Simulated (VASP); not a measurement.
Set up this calculation in VASP 6.6.1, as the native input.

- Task: molecular dynamics
- Functional: PBEsol
- Potentials or basis: VASP PAW PBE potentials, release 64 (Pd, Pt)
- Cutoff: 350 eV
- k mesh: 2 × 3 × 2
- Occupations: fermi-dirac, width 0.15 eV
- Spin: no spin polarisation
- Dipole correction: no
- Further INCAR settings: PREC = Normal; ALGO = Normal; EDIFF = 1e-05; NBANDS = 50; ISYM = 0; MAXMIX = 40; IBRION = 0; POTIM = 1.0; NSW = 15

The structure of PdPt lies in POSCAR:

```
PdPt
1.0
    9.6640940000      0.0000000000      0.0000000000
    4.0399194099      2.6509864903      0.0000000000
    8.0798388198      2.4142949337      4.7203916638
Pd Pt
4 4
Direct
    0.0000000000      0.0000000000      0.0000000000
    0.0000000000      0.0000000000      0.5000000000
    0.5000000000      0.0000000000      0.0000000000
    0.5000000000      0.0000000000      0.5000000000
    0.2500000000      0.5000000000      0.2500000000
    0.2500000000      0.5000000000      0.7500000000
    0.7500000000      0.5000000000      0.2500000000
    0.7500000000      0.5000000000      0.7500000000
```

These files were run (other wordings do the same):

INCAR

```
PREC = Normal
ENCUT = 350
EDIFF = 1E-5
ISMEAR = -1
SIGMA = 0.15
LREAL = F
LASPH = T
NELM = 120
ALGO = Normal
ISIF = 2
LWAVE = F
LCHARG = F
GGA = PS
NBANDS = 50
IBRION = 0
NSW = 15
POTIM = 1.0
TEBEG = 800.0
TEEND = 800.0
ISYM = 0
NELMIN = 4
RANDOM_SEED = 186 0 0
MDALGO = 3
LANGEVIN_GAMMA = 10 10
GGA_COMPAT = F
MAXMIX = 40
```

KPOINTS

```
regular mesh
0
Gamma
  2 3 2
```

Potentials or basis: VASP PAW PBE potentials, release 64 (Pd, Pt).

Command:

```sh
$ cat potpaw_PBE.64/Pd/POTCAR potpaw_PBE.64/Pt/POTCAR > POTCAR
$ mpirun -np 1 vasp_std > vasp.out
```

It took 120 s on 1 thread of Intel(R) Xeon(R) 6975P-C (Granite Rapids) (shared host), peak memory 0.28 GiB.
